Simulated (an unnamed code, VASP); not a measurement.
**Two plane-wave programs on CdSe**

File INCAR:

```
SYSTEM = CdSe
PREC = Accurate
ENCUT = 500
EDIFF = 1E-6
ISMEAR = 0
SIGMA = 0.01
LREAL = .FALSE.
LASPH = .TRUE.
NELM = 120
ALGO = Normal
ISIF = 2
LWAVE = .FALSE.
LCHARG = .TRUE.
GGA = PS
LELF = .TRUE.
LVHAR = .TRUE.
NBANDS = 26
GGA_COMPAT = .FALSE.
```

Contents of KPOINTS:

```
regular mesh
0
G
  9 9 4
  0 0 0
```

File POSCAR:

```
CdSe
1.0
    4.1386337231      0.0000000000      0.0000000000
   -2.0693168616      3.5841619412      0.0000000000
    0.0000000000      0.0000000000      7.2654125938
Cd Se
2 2
Direct
    0.3333333333      0.6666666667      0.0081963598
    0.6666666667      0.3333333333      0.5081963598
    0.3333333333      0.6666666667      0.3678036402
    0.6666666667      0.3333333333      0.8678036402
```

Input for the unnamed code:

```yaml
crystal:
  lattice:
    - [4.1386337231, 0.0, 0.0]
    - [-2.0693168616, 3.5841619412, 0.0]
    - [0.0, 0.0, 7.2654125938]
  atoms:
    - { symbol: Cd, position: [0.3333333333, 0.6666666667, 0.0081963598] }
    - { symbol: Cd, position: [0.6666666667, 0.3333333333, 0.5081963598] }
    - { symbol: Se, position: [0.3333333333, 0.6666666667, 0.3678036402] }
    - { symbol: Se, position: [0.6666666667, 0.3333333333, 0.8678036402] }
basis:
  ecutwfc: 420
kpoints:
  mp_grid: { grid: [9, 9, 4] }
  band_path:
    path:
      - [0.0, 0.0, 0.0]
      - [0.0, 0.0, 0.0]
      - [0.3, 0.0, 0.0]
      - [0.5, 0.0, 0.3506751178]
      - [0.3333333333, 0.3333333333, 0.0]
      - [0.0, 0.0, 0.5]
      - [0.0079042082, -0.0039521041, 0.0]
      - [-0.0079042082, 0.0039521041, 0.0]
      - [0.0, 0.0, 0.0138759159]
      - [0.0, 0.0, -0.0138759159]
      - [0.0079042082, -0.0039521041, 0.0]
      - [-0.0079042082, 0.0039521041, 0.0]
      - [0.0, 0.0, 0.0138759159]
      - [0.0, 0.0, -0.0138759159]
    npoints: 1
hamiltonian:
  xc: pbesol
  pseudopotentials: { kind: paw, paw: { folder: soft_1 } }
scf:
  occupations: { method: fixed }
  n_extra_bands: 6
output:
  forces: true
  stress: true
  eigenvalues: true
```

Alike in both runs: task single point; functional PBEsol; k mesh 9 × 9 × 4; no spin polarisation.

```csv
,VASP,unnamed code
version,VASP 6.6.1,unnamed code
potentials or method,"VASP PAW PBE potentials, release 64 (Cd, Se)","scalar-relativistic, plane waves, PAW"
plane-wave cutoff (eV),500,420
occupations,"gaussian, width 0.01 eV",fixed
valence electrons in the cell,36,72
```

The unnamed code gave:

* gap on the k mesh at the Fermi level (eV): 0.40
* least direct gap on the mesh (eV): 0.40
* pressure (GPa): 2.2
* traceless stress, the component that is largest in VASP (GPa): -2.21
* rms of the force components (eV/Å): 0.001

What did VASP give for the same quantities?

gap on the k mesh at the Fermi level (eV): 0.40; least direct gap on the mesh (eV): 0.40; pressure (GPa): 2.6; traceless stress, the component that is largest in VASP (GPa): -2.21; rms of the force components (eV/Å): 0.005.

VASP's potentials were made for PBE, not for PBEsol, and the unnamed code warns of the same on its side. Atom by atom the forces differ by 0.004 eV/Å (rms over components). VASP's potentials hold 36 valence electrons a cell and the unnamed code's 72, so a difference there can come from the potentials and not from the codes.

Cost of the runs:

|  | unnamed code | VASP |
| --- | --- | --- |
| wall time | 3.3 s | not given |
| run on | 4 threads | 1 core |
| processor | Intel Xeon 6975P-C (Granite Rapids) | Intel Xeon 8259CL |
| launch command | `dft run input.yaml --threads 4 --pin off --max-ram 10240MiB --backend cpu --events-out ev --progress --plain --runs-dir out` | `mpirun -np 1 vasp_std > vasp.out` |

Each run was timed once on a host shared with other jobs, which can slow it. A time includes anything else that the run computed. The unnamed code was a development build.
